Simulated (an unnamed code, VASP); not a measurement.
# One calculation of CoO, two programs

Contents of INCAR:

```
PREC = Accurate
ENCUT = 700
EDIFF = 1E-6
ISMEAR = 0
SIGMA = 0.02
LREAL = F
LASPH = T
NELM = 200
ALGO = Normal
ISIF = 2
LWAVE = F
LCHARG = T
LMAXMIX = 4
LDAU = T
LDAUTYPE = 2
LDAUL = 2 -1
LDAUU = 3.32 0
LDAUJ = 0 0
LDAUPRINT = 1
GGA = PE
LELF = T
LVHAR = T
NBANDS = 18
GGA_COMPAT = F
```

KPOINTS

```
Automatic mesh
0
Gamma
  14 14 14
```

Contents of POSCAR:

```
CoO
1.0
    0.0000000000      2.3192549574      2.3192549574
    2.3192549574      0.0000000000      2.3192549574
    2.3192549574      2.3192549574      0.0000000000
Co O
1 1
Direct
    0.0000000000      0.0000000000      0.0000000000
    0.2500000000      0.2500000000      0.2500000000
```

Input for the unnamed code:

```yaml
crystal:
  lattice:
    - [0.0, 2.3192549574, 2.3192549574]
    - [2.3192549574, 0.0, 2.3192549574]
    - [2.3192549574, 2.3192549574, 0.0]
  atoms:
    - { symbol: Co, position: [0.0, 0.0, 0.0] }
    - { symbol: O, position: [0.25, 0.25, 0.25] }
basis:
  ecutwfc: 420
kpoints:
  mp_grid: { grid: [14, 14, 14] }
hamiltonian:
  xc: pbe
  hubbard: { sites: [{ species: Co, l: d, u_eff: 3.32 }] }
scf:
  occupations: { method: gaussian, width: 0.02 }
output:
  forces: true
  stress: true
  eigenvalues: true
```

Alike in both runs: task single point; functional PBE; k mesh 14 × 14 × 14; occupations gaussian, width 0.02 eV; no spin polarisation; Hubbard terms Co d U = 3.32 eV.

|  | VASP | unnamed code |
| --- | --- | --- |
| version | VASP 6.6.1 | unnamed code |
| potentials or method | VASP PAW PBE potentials, release 64 (Co_sv, O) | scalar-relativistic, plane waves, PAW |
| plane-wave cutoff (eV) | 700 | 420 |
| valence electrons in the cell | 23 | 23 |

|  | VASP | unnamed code | unnamed code less VASP |
| --- | --- | --- | --- |
| gap on the k mesh at the Fermi level (eV) | none | none | - |
| pressure (GPa) | -22.2 | -21.6 | +0.65 |

The programs project onto different local orbitals, so the same U acts differently, and such runs can settle in different states. A gap of «none» marks a metal or a gap that the smearing closes. The unnamed code's warnings: filled band counts differ across k points.

Time and hardware:

- unnamed code: 6.7 s of wall time on 1 thread of an Intel Xeon at 2.7 GHz, started by `dft run input.yaml --threads 1 --pin off --max-ram 2560MiB --backend cpu --events-out ev --progress --plain --runs-dir out`.

Each run was timed once on a shared host, so it is rough. A time includes anything else that the run computed. The unnamed code was a development build.
